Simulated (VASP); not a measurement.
# Ge3W (P4/mmm) in VASP: relaxation of cell and atoms with PBE

Aim: the relaxation of cell and atoms of Ge3W with PBE.

Program: VASP 6.6.1. These are calculated values, not measurements. Logs are shortened: lines on timing, memory, paths and dates and some standing lists are left out, and cuts for length are marked.

## (1) The cell of the first run

Symmetry: P4/mmm, No. 123, tetragonal system. The conventional cell has a = 4.059 Å, b = 4.059 Å, c = 4.017 Å, α = 90.00°, β = 90.00°, γ = 90.00°. Within 3.8 Å of Ge (site symmetry mmm) lie 8 Ge at 2.86 to 2.87 Å and 4 W at 2.86 Å. Within 3.8 Å of Ge (site symmetry 4/mmm) lie 8 Ge at 2.86 Å and 4 W at 2.87 Å. W (site symmetry 4/mmm) has 12 Ge at 2.86 to 2.87 Å within 3.8 Å.

## (2) Relaxation of cell and atoms, PBE

INCAR

```
SYSTEM = Ge3W
ALGO     = Normal         ! electronic algorithm
EDIFF    = 1E-6           ! SCF threshold, eV
EDIFFG   = -0.01          ! ionic threshold
ENCUT    = 600            ! plane-wave cutoff, eV
GGA      = PE             ! functional
IBRION   = 2              ! ionic algorithm
ISIF     = 3              ! what is computed and relaxed
ISMEAR   = 0              ! smearing method
LASPH    = .TRUE.         ! aspherical terms in the spheres
LCHARG   = .FALSE.        ! write CHGCAR
LREAL    = .FALSE.        ! projectors in reciprocal space
LWAVE    = .FALSE.        ! write WAVECAR
NELM     = 80             ! most SCF steps
NSW      = 100            ! ionic steps
PREC     = Accurate       ! precision mode
SIGMA    = 0.1            ! smearing width, eV
```

KPOINTS

```
k-points
0
G
  12 12 12
  0 0 0
```

POSCAR

```
Ge3W
1.0
    4.0591156033      0.0000000000      0.0000000000
    0.0000000000      4.0591156033      0.0000000000
    0.0000000000      0.0000000000      4.0173935603
Ge W
3 1
Direct
    0.0000000000      0.5000000000      0.5000000000
    0.5000000000      0.0000000000      0.5000000000
    0.5000000000      0.5000000000      0.0000000000
    0.0000000000      0.0000000000      0.0000000000
```

Potentials or basis: VASP PAW PBE potentials, release 64 (Ge_d, W_sv).

Run with:

```bash
cat potpaw_PBE.64/Ge_d/POTCAR potpaw_PBE.64/W_sv/POTCAR > POTCAR
mpirun -np 1 vasp_std > vasp.out
```

OUTCAR:

```text
SYSTEM = Ge3W
   EDIFF = 1E-6
   EDIFFG = -0.01
   ENCUT = 600
   GGA = PE
   IBRION = 2
   ISIF = 3
   ISMEAR = 0
   LASPH = .TRUE.
   LREAL = .FALSE.
   NELM = 80
   NSW = 100
   PREC = Accurate

 ion  position               nearest neighbor table
   1  0.000  0.500  0.500-   3 2.86   4 2.86   3 2.86   4 2.86   4 2.86   4 2.86   3 2.86   3 2.86
                             2 2.87   2 2.87   2 2.87   2 2.87
   2  0.500  0.000  0.500-   3 2.86   4 2.86   3 2.86   4 2.86   3 2.86   3 2.86   4 2.86   4 2.86
                             1 2.87   1 2.87   1 2.87   1 2.87
   3  0.500  0.500  0.000-   1 2.86   2 2.86   1 2.86   2 2.86   2 2.86   2 2.86   1 2.86   1 2.86
                             4 2.87   4 2.87   4 2.87   4 2.87
   4  0.000  0.000  0.000-   1 2.86   2 2.86   1 2.86   2 2.86   1 2.86   1 2.86   2 2.86   2 2.86
                             3 2.87   3 2.87   3 2.87   3 2.87

  LATTYP: Found a simple tetragonal cell.
 ALAT       =     4.0591156033
 C/A-ratio  =     0.9897213957

  Lattice vectors:

 A1 = (   4.0591156033,   0.0000000000,   0.0000000000)
 A2 = (   0.0000000000,   4.0591156033,   0.0000000000)
 A3 = (   0.0000000000,   0.0000000000,   4.0173935603)

Analysis of symmetry for initial positions (statically):
=====================================================================
 Subroutine PRICEL returns:
 Original cell was already a primitive cell.

 Routine SETGRP: Setting up the symmetry group for a
 simple tetragonal supercell.

 Subroutine GETGRP returns: Found 16 space group operations
 (whereof 16 operations were pure point group operations)
 out of a pool of 16 trial point group operations.

The static configuration has the point symmetry D_4h.

Analysis of symmetry for dynamics (positions and initial velocities):
=====================================================================
 Subroutine PRICEL returns:
 Original cell was already a primitive cell.

 Routine SETGRP: Setting up the symmetry group for a
 simple tetragonal supercell.

 Subroutine GETGRP returns: Found 16 space group operations
 (whereof 16 operations were pure point group operations)
 out of a pool of 16 trial point group operations.

The dynamic configuration has the point symmetry D_4h.

 Subroutine INISYM returns: Found 16 space group operations
 (whereof 16 operations are pure point group operations),
 and found     1 'primitive' translations

----------------------------------------------------------------------------------------

                                     Primitive cell

  volume of cell :      66.1923

  direct lattice vectors                    reciprocal lattice vectors
     4.059115603  0.000000000  0.000000000     0.246359084  0.000000000  0.000000000
     0.000000000  4.059115603  0.000000000     0.000000000  0.246359084  0.000000000
     0.000000000  0.000000000  4.017393560     0.000000000  0.000000000  0.248917609

  length of vectors
     4.059115603  4.059115603  4.017393560     0.246359084  0.246359084  0.248917609

  position of ions in fractional coordinates (direct lattice)
     0.000000000  0.500000000  0.500000000
     0.500000000  0.000000000  0.500000000
     0.500000000  0.500000000  0.000000000
     0.000000000  0.000000000  0.000000000

  ion indices of the primitive-cell ions
   primitive index   ion index
                 1           1
                 2           2
                 3           3
                 4           4

----------------------------------------------------------------------------------------

 KPOINTS: k-points

Automatic generation of k-mesh.
 Grid dimensions read from file:
 generate k-points for:   12   12   12

 Generating k-lattice:

  Cartesian coordinates                     Fractional coordinates (reciprocal lattice)
     0.020529924  0.000000000  0.000000000     0.083333333  0.000000000  0.000000000
     0.000000000  0.020529924  0.000000000     0.000000000  0.083333333  0.000000000
     0.000000000  0.000000000  0.020743134     0.000000000  0.000000000  0.083333333

  Length of vectors
     0.020529924  0.020529924  0.020743134

  Shift w.r.t. Gamma in fractional coordinates (k-lattice)
     0.000000000  0.000000000  0.000000000

 Subroutine IBZKPT returns following result:
 ===========================================

 Found    196 irreducible k-points:

 Following reciprocal coordinates:
            Coordinates               Weight
  0.000000  0.000000  0.000000      1.000000
  0.083333  0.000000  0.000000      4.000000
  0.166667  0.000000  0.000000      4.000000
  0.250000  0.000000  0.000000      4.000000
  0.333333  0.000000  0.000000      4.000000
  0.416667  0.000000  0.000000      4.000000
[... 16 lines left out ...]
  0.333333  0.333333  0.000000      4.000000
  0.416667  0.333333  0.000000      8.000000
 [... further k-points ...]
   k-points           NKPTS =    196   k-points in BZ     NKDIM =    196   number of bands    NBANDS=     33
   number of dos      NEDOS =    301   number of ions     NIONS =      4
   total plane-waves  NPLWV =  32768
   dimension x,y,z NGX =    32 NGY =   32 NGZ =   32
   dimension x,y,z NGXF=    64 NGYF=   64 NGZF=   64
   ions per type =               3   1
   NGX,Y,Z   is equivalent  to a cutoff of  13.11, 13.11, 13.24 a.u.
   NGXF,Y,Z  is equivalent  to a cutoff of  26.21, 26.21, 26.48 a.u.
 SYSTEM =  Ge3W
   PREC   = accura    normal or accurate (medium, high low for compatibility)
   ISTART =      0    job   : 0-new  1-cont  2-samecut
   ICHARG =      2    charge: 1-file 2-atom 10-const
   ISPIN  =      1    spin polarized calculation?
   LNONCOLLINEAR =      F non collinear calculations
   LSORBIT =      F    spin-orbit coupling
   LASPH  =      T    aspherical Exc in radial PAW
   ENCUT  =  600.0 eV  44.10 Ry    6.64 a.u.   8.11  8.11  8.02*2*pi/ulx,y,z
   NELM   =     80;   NELMIN=  2; NELMDL= -5     # of ELM steps
   EDIFF  = 0.1E-05   stopping-criterion for ELM
   LREAL  =      F    real-space projection
   EDIFFG = -.1E-01   stopping-criterion for IOM
   NSW    =    100    number of steps for IOM
   IBRION =      2    ionic relax: 0-MD 1-quasi-New 2-CG
   NFREE  =      1    steps in history (QN), initial steepest desc. (CG)
   ISIF   =      3    stress and relaxation
   ISYM   =      2    0-nonsym 1-usesym 2-fastsym
   POTIM  = 0.5000    time-step for ionic-motion
   TEBEG  =    0.0;   TEEND  =   0.0 temperature during run
   PSTRESS=    0.0 pullay stress
   NELECT =      56.0000    total number of electrons
   NUPDOWN=      -1.0000    fix difference up-down
   EMIN   =  10.00;   EMAX   =-10.00  energy-range for DOS
   EFERMI =   0.00;   METHOD = LEGACY
   ISMEAR =     0;   SIGMA  =   0.10  broadening in eV -4-tet -1-fermi 0-gaus
   EFERMI_NEDOS =   21; number of points for ismear=-14 and -15
   IALGO  =     38    algorithm
   IMIX   =      4    mixing-type and parameters
     AMIX     =   0.40;   BMIX     =  1.00
     AMIX_MAG =   1.60;   BMIX_MAG =  1.00
  volume/ion in A,a.u.               =      16.55       111.67
  Fermi-wavevector in a.u.,A,eV,Ry     =   1.548347  2.925952 32.618334  2.397380
  Thomas-Fermi vector in A             =   2.653311
   LORBIT       =      0    0 simple, 1 ext, 2 COOP (PROOUT), +10 PAW based schemes
   GGA     = PE    functional components
   LHFCALC =     F    Hartree Fock is set to
   AEXX    =    0.0000 exact exchange contribution
   IVDW    =     0    specifies the selected vdW correction
   LEPSILON=     F    determine dielectric tensor
   LRPA    =     F    only Hartree local field effects (RPA)
 conjugate gradient relaxation of ions
 non-spin polarized calculation
 Gauss-broadening in eV      SIGMA  =   0.10
  energy-cutoff  :      600.00
  volume of cell :       66.19
 maximum number of plane-waves:      2256
   NGX = 17   NGY = 17   NGZ = 17

--------------------------------------- Ionic step        1  -------------------------------------------

 number of electron      55.9999974 magnetization

 Free energy of the ion-electron system (eV)
  ---------------------------------------------------
  ext. energy  EPLUGINS =         0.00000000
  ---------------------------------------------------
  free energy    TOTEN  =       -23.47425173 eV

  energy without entropy =      -23.45409392  energy(sigma->0) =      -23.46417282

------------------------ aborting loop because EDIFF is reached ----------------------------------------

  FORCE on cell =-STRESS in cart. coord.  units (eV):
  Direction    XX          YY          ZZ          XY          YZ          ZX
  --------------------------------------------------------------------------------------
  -------------------------------------------------------------------------------------
  Total        1.0111975      1.0111975      0.4784467      0.0000000      0.0000000      0.0000000
  in kB       24.4759384     24.4759384     11.5807568      0.0000000      0.0000000      0.0000000
  external PRESSURE =      20.1775445 kB  Pullay stress =       0.0000000 kB
[... 95 lines left out ...]
  FREE ENERGIE OF THE ION-ELECTRON SYSTEM (eV)
  ---------------------------------------------------
  free  energy   TOTEN  =       -23.4846691697 eV

  energy  without entropy=      -23.4646429674  energy(sigma->0) =      -23.47465607

 E-fermi :  12.0413     XC(G=0): -13.0052

 val. band max:       12.0406140381   @ k =   0.4167   0.3333   0.3333
 cond. band min:      12.0498193226   @ k =   0.2500   0.1667   0.1667
 fundamental gap:      0.0092052845
 Fermi energy:        12.0412666238

 k-point     1 :       0.0000    0.0000    0.0000
  band No.  band energies     occupation
      1     -66.6926      2.00000
      2     -29.1960      2.00000
      3     -29.1960      2.00000
      4     -18.6908      2.00000
      5     -18.6900      2.00000
      6     -18.3593      2.00000
[... 853 lines left out ...]
     32      13.2486      0.00000
     33      14.9974      0.00000

 [... further k-points ...]

[... ionic steps 4 to 18 ...]

--------------------------------------- Ionic step       19  -------------------------------------------

 number of electron      55.9999919 magnetization

------------------------ aborting loop because EDIFF is reached ----------------------------------------

  FORCE on cell =-STRESS in cart. coord.  units (eV):
  Direction    XX          YY          ZZ          XY          YZ          ZX
  --------------------------------------------------------------------------------------
  -------------------------------------------------------------------------------------
  Total        0.0207804      0.0207804      0.1890351      0.0000000      0.0000000      0.0000000
  in kB        0.4879221      0.4879221      4.4385259      0.0000000      0.0000000      0.0000000
  external PRESSURE =       1.8047901 kB  Pullay stress =       0.0000000 kB
[... 61 lines left out ...]
  energy  without entropy=      -24.0800786209  energy(sigma->0) =      -24.08762724

--------------------------------------- Ionic step       21  -------------------------------------------

 number of electron      55.9999923 magnetization

 Free energy of the ion-electron system (eV)
  ---------------------------------------------------
  ext. energy  EPLUGINS =         0.00000000
  ---------------------------------------------------
  free energy    TOTEN  =       -24.09522450 eV

  energy without entropy =      -24.08025014  energy(sigma->0) =      -24.08773732

 E-fermi :   8.6808     XC(G=0): -12.1644

 val. band max:        8.6794570428   @ k =   0.5000   0.2500   0.3333
 cond. band min:       8.6924878007   @ k =   0.3333   0.0000   0.5000
 fundamental gap:      0.0130307578
 Fermi energy:         8.6807967205

 k-point     1 :       0.0000    0.0000    0.0000
  band No.  band energies     occupation
      1     -65.7449      2.00000
      2     -29.9785      2.00000
      3     -29.9785      2.00000
      4     -29.5208      2.00000
      5     -16.3112      2.00000
      6     -16.2919      2.00000
[... 853 lines left out ...]
     32      13.0644      0.00000
     33      13.7628      0.00000

 [... further k-points ...]
[... 5 lines left out ...]
  --------------------------------------------------------------------------------------
  -------------------------------------------------------------------------------------
  Total       -0.0114433     -0.0114433      0.0045208      0.0000000     -0.0000000      0.0000000
  in kB       -0.2685537     -0.2685537      0.1060939      0.0000000     -0.0000000      0.0000000
  external PRESSURE =      -0.1436712 kB  Pullay stress =       0.0000000 kB
[... 19 lines left out ...]
  FREE ENERGIE OF THE ION-ELECTRON SYSTEM (eV)
  ---------------------------------------------------
  free  energy   TOTEN  =       -24.0952245020 eV

  energy  without entropy=      -24.0802501404  energy(sigma->0) =      -24.08773732

 reached required accuracy - stopping structural energy minimisation
```

Run time: 81 min. Hardware: 1 thread of Intel Xeon Platinum 8259CL at 2.50GHz (Skylake/Cascade Lake), shared host; peak memory 0.54 GiB.

What came out:

```yaml
Free_energy: -24.0952 eV
Relaxed_volume: 17.07 Å³/atom
Relaxed_cell: a = 4.937 Å, b = 4.937 Å, c = 2.801 Å, α = 90.00°, β = 90.00°, γ = 90.00°
Space_group_after_relaxing_to_0.1_Å: P4/mmm (No. 123)
Pressure_after_relaxing: 0.0 GPa
Band_gap_on_the_k_mesh: zero (bands 28 and 29 overlap by 2.07 eV)
```

Final structure:
```
CELL_PARAMETERS angstrom
4.93738 0.00000 0.00000
0.00000 4.93738 0.00000
0.00000 0.00000 2.80052
ATOMIC_POSITIONS crystal
Ge 0.00000 0.50000 0.50000
Ge 0.50000 0.00000 0.50000
Ge 0.50000 0.50000 0.00000
W 0.00000 0.00000 0.00000
```

Caveat: a cell axis changed by over 15 % at a fixed basis, so the end point is rough; spin-orbit coupling is left out, which moves the levels of the heavy elements.
